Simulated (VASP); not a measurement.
# Al4B3Sb (P-1) in VASP: single point with PBE

Aim: the single point of Al4B3Sb with PBE.

All numbers are computed with VASP 6.6.1; they aren't measurements. Logs are shortened: lines on timing, memory, paths and dates and some standing lists are left out, and cuts for length are marked.

## 1. The cell of the first run

The typed cell holds 8 atoms: a = 3.328 Å, b = 6.058 Å, c = 6.126 Å, α = 71.38°, β = 89.99°, γ = 89.98°.

The cell was generated, and may not be a known phase.

## 2. Single point, PBE

INCAR reads:

```
  ALGO = Normal
  EDIFF = 1E-6
  ENCUT = 500
  GGA = PE
  GGA_COMPAT = F
  ISIF = 2
  ISMEAR = 0
  LASPH = T
  LCHARG = F
  LREAL = F
  LWAVE = F
  NBANDS = 23
  NELM = 120
  PREC = Accurate
  SIGMA = 0.2
```

KPOINTS reads:

```
k-points
0
Gamma
  5 3 3
```

POSCAR reads:

```
Al4B3Sb
1.0
    3.3284131820      0.0001128932     -0.0176297910
    0.0025875790      6.0571060620      0.0819376898
    0.0323900141      1.8769071994      5.8309872931
Al B Sb
4 3 1
Direct
    0.9998878348      0.2146964226      0.8524630041
    0.4996370719      0.1778857006      0.2508183898
    0.5003629281      0.8221142994      0.7491816102
    0.0001121652      0.7853035774      0.1475369959
    0.0000000000      0.0000000000      0.5000000000
    0.5000000000      0.0000000000      0.0000000000
    0.0000000000      0.5000000000      0.0000000000
    0.5000000000      0.5000000000      0.5000000000
```

Potentials or basis: VASP PAW PBE potentials, release 64 (Al, B, Sb).

The run is started by

```sh
$ cat potpaw_PBE.64/Al/POTCAR potpaw_PBE.64/B/POTCAR potpaw_PBE.64/Sb/POTCAR > POTCAR
$ mpirun -np 1 vasp_std > vasp.out
```

OUTCAR:

```text
EDIFF = 1E-6
   ENCUT = 500
   GGA = PE
   ISIF = 2
   ISMEAR = 0
   LASPH = T
   LREAL = F
   NELM = 120
   PREC = Accurate

 ion  position               nearest neighbor table
   1  1.000  0.215  0.852-   6 2.13   6 2.13   7 2.19   4 2.65   8 2.83   8 2.84   2 2.90   2 2.90
                             3 3.13   3 3.13
   2  0.500  0.178  0.251-   6 2.14   5 2.28   5 2.28   7 2.65   7 2.65   8 2.84   1 2.90   1 2.90
                             3 3.12   4 3.13   4 3.13
   3  0.500  0.822  0.749-   6 2.14   5 2.28   5 2.28   7 2.65   7 2.65   8 2.84   4 2.90   4 2.90
                             2 3.12   1 3.13   1 3.13
   4  0.000  0.785  0.148-   6 2.13   6 2.13   7 2.19   1 2.65   8 2.83   8 2.84   3 2.90   3 2.90
                             2 3.13   2 3.13
   5  0.000  0.000  0.500-   2 2.28   3 2.28   3 2.28   2 2.28
   6  0.500  0.000  0.000-   1 2.13   4 2.13   4 2.13   1 2.13   2 2.14   3 2.14
   7  0.000  0.500  0.000-   1 2.19   4 2.19   3 2.65   2 2.65   3 2.65   2 2.65
   8  0.500  0.500  0.500-   1 2.83   4 2.83   4 2.84   1 2.84   2 2.84   3 2.84

  LATTYP: Found a triclinic cell.
 ALAT       =     6.0576607966
 B/A-ratio  =     1.1734234189
 C/A-ratio  =     0.5494629009
 COS(alpha) =     0.0001112304
 COS(beta)  =     0.0003894221
 COS(gamma) =     0.5770855352

  Lattice vectors:

 A1 = (  -0.0025875790,  -6.0571060620,  -0.0819376898)
 A2 = (   0.0298024351,  -4.1801988626,   5.7490496033)
 A3 = (  -3.3284131820,  -0.0001128932,   0.0176297910)

Analysis of symmetry for initial positions (statically):
=====================================================================
 Subroutine PRICEL returns:
 Original cell was already a primitive cell.

 Routine SETGRP: Setting up the symmetry group for a
 triclinic supercell.

 Subroutine GETGRP returns: Found  2 space group operations
 (whereof  2 operations were pure point group operations)
 out of a pool of  2 trial point group operations.

The static configuration has the point symmetry S_2 .

Analysis of symmetry for dynamics (positions and initial velocities):
=====================================================================
 Subroutine PRICEL returns:
 Original cell was already a primitive cell.

 Routine SETGRP: Setting up the symmetry group for a
 triclinic supercell.

 Subroutine GETGRP returns: Found  2 space group operations
 (whereof  2 operations were pure point group operations)
 out of a pool of  2 trial point group operations.

The dynamic configuration has the point symmetry S_2 .

[... 114 lines left out ...]
   ISIF   =      2    stress and relaxation
   ISYM   =      2    0-nonsym 1-usesym 2-fastsym
   POTIM  = 0.5000    time-step for ionic-motion
   TEBEG  =    0.0;   TEEND  =   0.0 temperature during run
   PSTRESS=    0.0 pullay stress
   NELECT =      26.0000    total number of electrons
   NUPDOWN=      -1.0000    fix difference up-down
   EMIN   =  10.00;   EMAX   =-10.00  energy-range for DOS
   EFERMI =   0.00;   METHOD = LEGACY
   ISMEAR =     0;   SIGMA  =   0.20  broadening in eV -4-tet -1-fermi 0-gaus
   EFERMI_NEDOS =   21; number of points for ismear=-14 and -15
   IALGO  =     38    algorithm
   IMIX   =      4    mixing-type and parameters
     AMIX     =   0.40;   BMIX     =  1.00
     AMIX_MAG =   1.60;   BMIX_MAG =  1.00
  volume/ion in A,a.u.               =      14.63        98.73
  Fermi-wavevector in a.u.,A,eV,Ry     =   0.991468  1.873603 13.374645  0.983009
  Thomas-Fermi vector in A             =   2.123211
   LORBIT       =      0    0 simple, 1 ext, 2 COOP (PROOUT), +10 PAW based schemes
   GGA     = PE    functional components
   LHFCALC =     F    Hartree Fock is set to
   AEXX    =    0.0000 exact exchange contribution
   IVDW    =     0    specifies the selected vdW correction
   LEPSILON=     F    determine dielectric tensor
   LRPA    =     F    only Hartree local field effects (RPA)
 non-spin polarized calculation
 Gauss-broadening in eV      SIGMA  =   0.20
  energy-cutoff  :      500.00
  volume of cell :      117.05
 maximum number of plane-waves:      2990
   NGX = 13   NGY = 23   NGZ = 23

 number of electron      26.0000001 magnetization

 Free energy of the ion-electron system (eV)
  ---------------------------------------------------
  ext. energy  EPLUGINS =         0.00000000
  ---------------------------------------------------
  free energy    TOTEN  =       -35.20998021 eV

  energy without entropy =      -35.15160682  energy(sigma->0) =      -35.18079352

 E-fermi :   7.1213     XC(G=0): -10.4259

 val. band max:        7.1182339665   @ k =  -0.4000   0.3333  -0.0000
 cond. band min:       7.1576277316   @ k =   0.4000  -0.0000   0.0000
 fundamental gap:      0.0393937652
 Fermi energy:         7.1213187030

 k-point     1 :       0.0000    0.0000    0.0000
  band No.  band energies     occupation
      1      -5.0381      2.00000
      2      -2.3938      2.00000
      3      -0.4209      2.00000
      4       0.0014      2.00000
      5       0.1947      2.00000
      6       0.3551      2.00000
[... 587 lines left out ...]
     22      13.7027      0.00000
     23      14.1490      0.00000

------------------------ aborting loop because EDIFF is reached ----------------------------------------

  FORCE on cell =-STRESS in cart. coord.  units (eV):
  Direction    XX          YY          ZZ          XY          YZ          ZX
  --------------------------------------------------------------------------------------
  -------------------------------------------------------------------------------------
  Total        0.0467579     -0.0159903      0.0874242     -0.0070145      0.0230854     -0.0109272
  in kB        0.6400351     -0.2188796      1.1966866     -0.0960158      0.3159999     -0.1495746
  external PRESSURE =       0.5392807 kB  Pullay stress =       0.0000000 kB

 VOLUME and BASIS-vectors are now :
 -----------------------------------------------------------------------------
  energy-cutoff  :      500.00
  volume of cell :      117.05
      direct lattice vectors                 reciprocal lattice vectors
     3.328413182  0.000112893 -0.017629791     0.300434813 -0.000106232 -0.001634663
     0.002587579  6.057106062  0.081937690    -0.000288326  0.165817465 -0.053372549
     0.032390014  1.876907199  5.830987293     0.000912406 -0.002330407  0.172242599

 POSITION                                       TOTAL-FORCE (eV/Angst)
 -----------------------------------------------------------------------------------
      3.35621      2.90055      4.97066         0.001247      0.023967     -0.035827
      1.67158      1.54829      1.46829         0.001699     -0.006485      0.002029
      1.69181      6.38583      4.42701        -0.001699      0.006485     -0.002029
      0.00718      5.03358      0.92463        -0.001247     -0.023967      0.035827
      0.01620      0.93845      2.91549        -0.000000      0.000000      0.000000
      1.66421      0.00006     -0.00881        -0.000000      0.000000      0.000000
      0.00129      3.02855      0.04097        -0.000000      0.000000      0.000000
      1.68170      3.96706      2.94765        -0.000000      0.000000      0.000000
 -----------------------------------------------------------------------------------
    total drift:                               -0.000000      0.000000     -0.000000

  FREE ENERGIE OF THE ION-ELECTRON SYSTEM (eV)
  ---------------------------------------------------
  free  energy   TOTEN  =       -35.2099802118 eV

  energy  without entropy=      -35.1516068182  energy(sigma->0) =      -35.18079352
```

OSZICAR:

```text
N       E                     dE             d eps       ncg     rms          rms(c)
DAV:   1     0.472490609064E+02    0.47249E+02   -0.95624E+03  1058   0.907E+02
DAV:   2    -0.347190543553E+02   -0.81968E+02   -0.77545E+02  1312   0.137E+02
DAV:   3    -0.394817146063E+02   -0.47627E+01   -0.46849E+01  1382   0.325E+01
DAV:   4    -0.395477405570E+02   -0.66026E-01   -0.65947E-01  1275   0.424E+00
DAV:   5    -0.395488320798E+02   -0.10915E-02   -0.10915E-02  1379   0.603E-01    0.926E+00
DAV:   6    -0.351010805591E+02    0.44478E+01   -0.20676E+01  1284   0.180E+01    0.464E+00
DAV:   7    -0.352431628650E+02   -0.14208E+00   -0.30012E+00  1240   0.734E+00    0.179E+00
DAV:   8    -0.352172543257E+02    0.25909E-01   -0.11713E-01  1324   0.155E+00    0.104E+00
DAV:   9    -0.352101731341E+02    0.70812E-02   -0.31300E-02  1317   0.856E-01    0.260E-01
DAV:  10    -0.352100693707E+02    0.10376E-03   -0.26182E-03  1325   0.248E-01    0.115E-01
DAV:  11    -0.352099914181E+02    0.77953E-04   -0.57170E-04  1324   0.105E-01    0.431E-02
DAV:  12    -0.352099794134E+02    0.12005E-04   -0.85646E-05  1279   0.436E-02    0.158E-02
DAV:  13    -0.352099805990E+02   -0.11856E-05   -0.27470E-05  1338   0.223E-02    0.802E-03
DAV:  14    -0.352099802118E+02    0.38716E-06   -0.32129E-06  1012   0.837E-03
   1 F= -.35209980E+02 E0= -.35180794E+02  d E =-.583734E-01
```

Run time: 38 s. Hardware: 1 thread of Intel Xeon 8481C, shared host; peak memory 0.25 GiB.

What came out:

```
Free energy            : -35.2100 eV
Pressure               : 0.1 GPa
Largest force          : 0.043 eV/Å
Band gap on the k mesh : zero (bands 13 and 14 overlap by 2.01 eV)
```

Forces in eV/Å, atoms in the order of the input:
```
Al   0.001  0.024 -0.036
Al   0.002 -0.006  0.002
Al  -0.002  0.006 -0.002
Al  -0.001 -0.024  0.036
B    0.000  0.000  0.000
B    0.000  0.000  0.000
B    0.000  0.000  0.000
Sb   0.000  0.000  0.000
```

Caveat: the k points lie up to 0.38 Å⁻¹ apart, too coarse for converged energies and pressures of a metal; spin-orbit coupling is left out, which moves the levels of the heavy elements.

The gap in the log of VASP goes by the Fermi energy; the results here count the filled bands.